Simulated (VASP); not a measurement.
# Ge (C2/m) in VASP: single point with PBEsol

Aim: the single point of Ge with PBEsol.

Everything below comes from runs of VASP 6.6.1. Logs are shortened: lines on timing, memory, paths and dates and some standing lists are left out, and cuts for length are marked.

## Step 1: The cell of the first run

The structure is monoclinic, space group C2/m (No. 12). The conventional cell has a = 6.951 Å, b = 4.013 Å, c = 4.013 Å, α = 90.00°, β = 125.26°, γ = 90.00°. Ge (site symmetry m) has 4 Ge at 2.27 to 2.66 Å within 3.0 Å.

## Step 2: Single point, PBEsol (atoms displaced along several vibrational modes)

File INCAR:

```
SYSTEM = Ge
PREC = Accurate
ENCUT = 520
EDIFF = 1E-6
ISMEAR = 0
SIGMA = 0.15
LREAL = .FALSE.
LASPH = .TRUE.
NELM = 100
ALGO = Normal
ISIF = 2
LWAVE = .FALSE.
LCHARG = .FALSE.
GGA = PS
NBANDS = 21
```

File KPOINTS:

```
regular mesh
0
G
  14 14 14
  0 0 0
```

File POSCAR:

```
Ge
1.0
    0.0000000000      2.8378616879      2.8378616879
    2.8378616879      0.0000000000      2.8378616879
    2.8378616879      2.8378616879      0.0000000000
Ge
2
Direct
    0.5000000000      0.5000000000      0.4704002488
    0.7500000000      0.7500000000      0.7795997512
```

Potentials or basis: VASP PAW PBE potentials, release 64 (Ge_d).

Command:

```bash
$ cat potpaw_PBE.64/Ge_d/POTCAR > POTCAR
$ mpirun -np 1 vasp_std > vasp.out
```

OUTCAR:

```text
SYSTEM = Ge
   PREC = Accurate
   ENCUT = 520
   EDIFF = 1E-6
   ISMEAR = 0
   LREAL = .FALSE.
   LASPH = .TRUE.
   NELM = 100
   ISIF = 2
   GGA = PS

 ion  position               nearest neighbor table
   1  0.500  0.500  0.470-   2 2.27   2 2.47   2 2.47   2 2.66
   2  0.750  0.750  0.780-   1 2.27   1 2.47   1 2.47   1 2.66

  LATTYP: Found a face centered cubic cell.
 ALAT       =     5.6757233758

  Lattice vectors:

 A1 = (   0.0000000000,   2.8378616879,   2.8378616879)
 A2 = (   2.8378616879,   0.0000000000,   2.8378616879)
 A3 = (   2.8378616879,   2.8378616879,   0.0000000000)

Analysis of symmetry for initial positions (statically):
=====================================================================
 Subroutine PRICEL returns:
 Original cell was already a primitive cell.

 Routine SETGRP: Setting up the symmetry group for a
 face centered cubic supercell.

 Subroutine GETGRP returns: Found  4 space group operations
 (whereof  2 operations were pure point group operations)
 out of a pool of 48 trial point group operations.

The static configuration has the point symmetry C_1h.
 The point group associated with its full space group is C_2h.

Analysis of symmetry for dynamics (positions and initial velocities):
=====================================================================
 Subroutine PRICEL returns:
 Original cell was already a primitive cell.

 Routine SETGRP: Setting up the symmetry group for a
 face centered cubic supercell.

 Subroutine GETGRP returns: Found  4 space group operations
 (whereof  2 operations were pure point group operations)
 out of a pool of 48 trial point group operations.

The dynamic configuration has the point symmetry C_1h.
 The point group associated with its full space group is C_2h.

 Subroutine INISYM returns: Found  4 space group operations
 (whereof  2 operations are pure point group operations),
 and found     1 'primitive' translations

----------------------------------------------------------------------------------------

                                     Primitive cell

  volume of cell :      45.7092

  direct lattice vectors                    reciprocal lattice vectors
     0.000000000  2.837861688  2.837861688    -0.176188995  0.176188995  0.176188995
     2.837861688  0.000000000  2.837861688     0.176188995 -0.176188995  0.176188995
     2.837861688  2.837861688  0.000000000     0.176188995  0.176188995 -0.176188995

  length of vectors
     4.013342487  4.013342487  4.013342487     0.305168292  0.305168292  0.305168292

  position of ions in fractional coordinates (direct lattice)
     0.500000000  0.500000000  0.470400249
     0.750000000  0.750000000  0.779599751

  ion indices of the primitive-cell ions
   primitive index   ion index
                 1           1
                 2           2

----------------------------------------------------------------------------------------

 KPOINTS: regular mesh

Automatic generation of k-mesh.
 Grid dimensions read from file:
 generate k-points for:   14   14   14

 Generating k-lattice:

  Cartesian coordinates                     Fractional coordinates (reciprocal lattice)
    -0.012584928  0.012584928  0.012584928     0.071428571  0.000000000  0.000000000
     0.012584928 -0.012584928  0.012584928     0.000000000  0.071428571  0.000000000
     0.012584928  0.012584928 -0.012584928     0.000000000  0.000000000  0.071428571

  Length of vectors
     0.021797735  0.021797735  0.021797735

  Shift w.r.t. Gamma in fractional coordinates (k-lattice)
     0.000000000  0.000000000  0.000000000

 Subroutine IBZKPT returns following result:
 ===========================================

 Found    744 irreducible k-points:

 Following reciprocal coordinates:
            Coordinates               Weight
  0.000000  0.000000  0.000000      1.000000
  0.071429  0.000000  0.000000      4.000000
  0.000000  0.000000  0.071429      2.000000
  0.071429  0.071429  0.071429      2.000000
  0.142857  0.000000  0.000000      4.000000
  0.000000  0.000000  0.142857      2.000000
[... 16 lines left out ...]
  0.071429  0.071429  0.000000      2.000000
  0.000000  0.071429  0.071429      4.000000
 [... further k-points ...]
   k-points           NKPTS =    744   k-points in BZ     NKDIM =    744   number of bands    NBANDS=     21
   number of dos      NEDOS =    301   number of ions     NIONS =      2
   total plane-waves  NPLWV =  27000
   dimension x,y,z NGX =    30 NGY =   30 NGZ =   30
   dimension x,y,z NGXF=    60 NGYF=   60 NGZF=   60
   ions per type =               2
   NGX,Y,Z   is equivalent  to a cutoff of  12.43, 12.43, 12.43 a.u.
   NGXF,Y,Z  is equivalent  to a cutoff of  24.85, 24.85, 24.85 a.u.
 SYSTEM =  Ge
   PREC   = accura    normal or accurate (medium, high low for compatibility)
   ISTART =      0    job   : 0-new  1-cont  2-samecut
   ICHARG =      2    charge: 1-file 2-atom 10-const
   ISPIN  =      1    spin polarized calculation?
   LNONCOLLINEAR =      F non collinear calculations
   LSORBIT =      F    spin-orbit coupling
   LASPH  =      T    aspherical Exc in radial PAW
   ENCUT  =  520.0 eV  38.22 Ry    6.18 a.u.   7.46  7.46  7.46*2*pi/ulx,y,z
   NELM   =    100;   NELMIN=  2; NELMDL= -5     # of ELM steps
   EDIFF  = 0.1E-05   stopping-criterion for ELM
   LREAL  =      F    real-space projection
   EDIFFG = 0.1E-04   stopping-criterion for IOM
   NSW    =      0    number of steps for IOM
   IBRION =     -1    ionic relax: 0-MD 1-quasi-New 2-CG
   NFREE  =      0    steps in history (QN), initial steepest desc. (CG)
   ISIF   =      2    stress and relaxation
   ISYM   =      2    0-nonsym 1-usesym 2-fastsym
   POTIM  = 0.5000    time-step for ionic-motion
   TEBEG  =    0.0;   TEEND  =   0.0 temperature during run
   PSTRESS=    0.0 pullay stress
   NELECT =      28.0000    total number of electrons
   NUPDOWN=      -1.0000    fix difference up-down
   EMIN   =  10.00;   EMAX   =-10.00  energy-range for DOS
   EFERMI =   0.00;   METHOD = LEGACY
   ISMEAR =     0;   SIGMA  =   0.15  broadening in eV -4-tet -1-fermi 0-gaus
   EFERMI_NEDOS =   21; number of points for ismear=-14 and -15
   IALGO  =     38    algorithm
   IMIX   =      4    mixing-type and parameters
     AMIX     =   0.40;   BMIX     =  1.00
     AMIX_MAG =   1.60;   BMIX_MAG =  1.00
  volume/ion in A,a.u.               =      22.85       154.23
  Fermi-wavevector in a.u.,A,eV,Ry     =   1.390357  2.627393 26.301316  1.933092
  Thomas-Fermi vector in A             =   2.514300
   LORBIT       =      0    0 simple, 1 ext, 2 COOP (PROOUT), +10 PAW based schemes
   GGA     = PS    functional components
   LHFCALC =     F    Hartree Fock is set to
   AEXX    =    0.0000 exact exchange contribution
   IVDW    =     0    specifies the selected vdW correction
   LEPSILON=     F    determine dielectric tensor
   LRPA    =     F    only Hartree local field effects (RPA)
 non-spin polarized calculation
 Gauss-broadening in eV      SIGMA  =   0.15
  energy-cutoff  :      520.00
  volume of cell :       45.71
 maximum number of plane-waves:      1248
 NGX is ok and might be reduce to    30

 number of electron      28.0000013 magnetization

 Free energy of the ion-electron system (eV)
  ---------------------------------------------------
  ext. energy  EPLUGINS =         0.00000000
  ---------------------------------------------------
  free energy    TOTEN  =        -9.57070650 eV

  energy without entropy =       -9.56836202  energy(sigma->0) =       -9.56953426

 E-fermi :   4.9869     XC(G=0): -10.0927

 val. band max:        4.9747040348   @ k =   0.3571   0.0000   0.0000
 cond. band min:       5.0051320206   @ k =   0.0000   0.0000   0.1429
 fundamental gap:      0.0304279858
 Fermi energy:         4.9869225315

 k-point     1 :       0.0000    0.0000    0.0000
  band No.  band energies     occupation
      1     -20.1369      2.00000
      2     -20.0281      2.00000
      3     -20.0271      2.00000
      4     -20.0149      2.00000
      5     -20.0114      2.00000
      6     -19.8272      2.00000
[... 13 lines left out ...]
     20      14.2206      0.00000
     21      14.2828      0.00000

 k-point     2 :       0.0714    0.0000    0.0000
  band No.  band energies     occupation
      1     -20.1391      2.00000
      2     -20.0334      2.00000
      3     -20.0276      2.00000
      4     -20.0096      2.00000
      5     -20.0076      2.00000
      6     -19.8276      2.00000
[... 13 lines left out ...]
     20      13.6862      0.00000
     21      13.8189      0.00000

 k-point     3 :       0.0000    0.0000    0.0714
  band No.  band energies     occupation
      1     -20.1391      2.00000
      2     -20.0444      2.00000
      3     -20.0368      2.00000
      4     -19.9994      2.00000
      5     -19.9984      2.00000
      6     -19.8324      2.00000
[... 13 lines left out ...]
     20      13.5829      0.00000
     21      13.7067      0.00000

 k-point     4 :       0.0714    0.0714    0.0714
  band No.  band energies     occupation
      1     -20.1372      2.00000
      2     -20.0296      2.00000
      3     -20.0260      2.00000
      4     -20.0126      2.00000
      5     -20.0091      2.00000
      6     -19.8293      2.00000
[... 13 lines left out ...]
     20      13.8417      0.00000
     21      13.8435      0.00000

 k-point     5 :       0.1429    0.0000    0.0000
  band No.  band energies     occupation
      1     -20.1446      2.00000
      2     -20.0397      2.00000
      3     -20.0309      2.00000
      4     -20.0027      2.00000
      5     -19.9967      2.00000
      6     -19.8292      2.00000
[... 13 lines left out ...]
     20      13.1596      0.00000
     21      13.3321      0.00000

 k-point     6 :       0.0000    0.0000    0.1429
  band No.  band energies     occupation
      1     -20.1450      2.00000
      2     -20.0640      2.00000
      3     -20.0485      2.00000
      4     -19.9812      2.00000
      5     -19.9790      2.00000
      6     -19.8440      2.00000
[... 13 lines left out ...]
     20      13.0155      0.00000
     21      13.0375      0.00000

 k-point     7 :       0.1429    0.1429    0.1429
  band No.  band energies     occupation
      1     -20.1377      2.00000
      2     -20.0320      2.00000
      3     -20.0231      2.00000
      4     -20.0077      2.00000
      5     -20.0022      2.00000
      6     -19.8357      2.00000
[... 13 lines left out ...]
     20      13.3763      0.00000
     21      13.3957      0.00000
[... 291 lines left out ...]
      1     -20.1651      2.00000
      2     -20.0574      2.00000
      3     -20.0362      2.00000
      4     -19.9926      2.00000
      5     -19.9576      2.00000
      6     -19.8566      2.00000
[... 13 lines left out ...]
     20      15.3225      0.00000
     21      15.4720      0.00000

 k-point    21 :       0.0000    0.0000    0.5000
  band No.  band energies     occupation
      1     -20.1757      2.00000
      2     -20.1109      2.00000
      3     -20.0670      2.00000
      4     -19.9571      2.00000
      5     -19.9425      2.00000
      6     -19.8697      2.00000
[... 13 lines left out ...]
     20      15.1791      0.00000
     21      15.8788      0.00000

 k-point    22 :       0.5000    0.5000    0.5000
  band No.  band energies     occupation
      1     -20.1381      2.00000
      2     -20.0336      2.00000
      3     -20.0088      2.00000
      4     -19.9927      2.00000
      5     -19.9345      2.00000
      6     -19.9044      2.00000
[... 13 lines left out ...]
     20      15.8472      0.00000
     21      16.1992      0.00000

 k-point    23 :       0.0714    0.0714    0.0000
  band No.  band energies     occupation
      1     -20.1400      2.00000
      2     -20.0407      2.00000
      3     -20.0337      2.00000
      4     -20.0024      2.00000
      5     -19.9994      2.00000
      6     -19.8352      2.00000
[... 13 lines left out ...]
     20      13.0548      0.00000
     21      14.3621      0.00000

 k-point    24 :       0.0000    0.0714    0.0714
  band No.  band energies     occupation
      1     -20.1388      2.00000
      2     -20.0361      2.00000
      3     -20.0301      2.00000
      4     -20.0065      2.00000
      5     -20.0045      2.00000
      6     -19.8298      2.00000
[... 13 lines left out ...]
     20      13.1154      0.00000
     21      14.3190      0.00000

 [... further k-points ...]
[... 5 lines left out ...]
  --------------------------------------------------------------------------------------
  -------------------------------------------------------------------------------------
  Total        0.2599109      0.2599109      0.6596247      0.5402033     -1.5143131     -1.5143130
  in kB        9.1102737      9.1102737     23.1208511     18.9349479    -53.0789810    -53.0789782
  external PRESSURE =      13.7804661 kB  Pullay stress =       0.0000000 kB

 VOLUME and BASIS-vectors are now :
 -----------------------------------------------------------------------------
  energy-cutoff  :      520.00
  volume of cell :       45.71
      direct lattice vectors                 reciprocal lattice vectors
     0.000000000  2.837861688  2.837861688    -0.176188995  0.176188995  0.176188995
     2.837861688  0.000000000  2.837861688     0.176188995 -0.176188995  0.176188995
     2.837861688  2.837861688  0.000000000     0.176188995  0.176188995 -0.176188995

 POSITION                                       TOTAL-FORCE (eV/Angst)
 -----------------------------------------------------------------------------------
      2.75386      2.75386      2.83786         1.802443      1.802443     -0.793299
      4.34079      4.34079      4.25679        -1.802443     -1.802443      0.793299
 -----------------------------------------------------------------------------------
    total drift:                                0.000000      0.000000      0.000000

  FREE ENERGIE OF THE ION-ELECTRON SYSTEM (eV)
  ---------------------------------------------------
  free  energy   TOTEN  =        -9.5707065020 eV

  energy  without entropy=       -9.5683620216  energy(sigma->0) =       -9.56953426
```

Wall time 3.5 min (1 thread of Intel Xeon 6975P-C (Granite Rapids), shared host); peak memory 0.61 GiB.

What came out:

```
Free energy            : -9.5707 eV
Pressure               : 1.4 GPa
Largest force          : 2.670 eV/Å
Band gap on the k mesh : zero (bands 14 and 15 overlap by 1.20 eV)
```

Forces on the atoms (eV/Å):
```
Ge   1.802  1.802 -0.793
Ge  -1.802 -1.802  0.793
```

Caveat: the cell differs from its parent crystal (atoms displaced along several vibrational modes); the PAW data sets were made with another functional, which shifts forces and pressure a little.

The gap in the log of VASP goes by the Fermi energy; the results here count the filled bands.